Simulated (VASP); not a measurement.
Input of a VASP 6.6.1 run:

Contents of INCAR:

```
PREC = Accurate
ENCUT = 520
EDIFF = 1E-7
ISMEAR = -1
SIGMA = 0.03
LREAL = False
LASPH = True
NELM = 80
ALGO = Normal
ISIF = 2
LWAVE = False
LCHARG = False
GGA = PS
NBANDS = 22
```

The input KPOINTS:

```
regular mesh
0
Gamma
  10 10 10
```

File POSCAR:

```
Bi
1.0
    2.2203365086      1.2500469794      3.9181468334
   -2.3256628482      1.2955069730      3.9636068270
   -0.0132936605     -2.6641739523      3.9802463395
Bi
2
Direct
    0.2338900000      0.2338900000      0.2338900000
    0.7661100000      0.7661100000      0.7661100000
```

Potentials or basis: VASP PAW PBE potentials, release 64 (Bi_d).

Launch:

```console
$ cat potpaw_PBE.64/Bi_d/POTCAR > POTCAR
$ mpirun -np 1 vasp_std > vasp.out
```

Question: Estimate the largest force.

Answer: 0.178 eV/Å.

Question: Estimate the pressure.

Answer: -0.7 GPa.

Forces on the atoms (eV/Å):
```
Bi   0.054  0.121  0.119
Bi  -0.054 -0.121 -0.119
```

Caveat: the cell differs from its parent crystal (equal xy, yz and zx shear strains of -2 %); the PAW data sets were made with another functional, which shifts forces and pressure a little.

Cost: the PBEsol single point behind this (2 atoms in its input) took 9.6 min of wall time on one MPI rank of Intel Xeon 8259CL. The host was shared, so the time is rough.
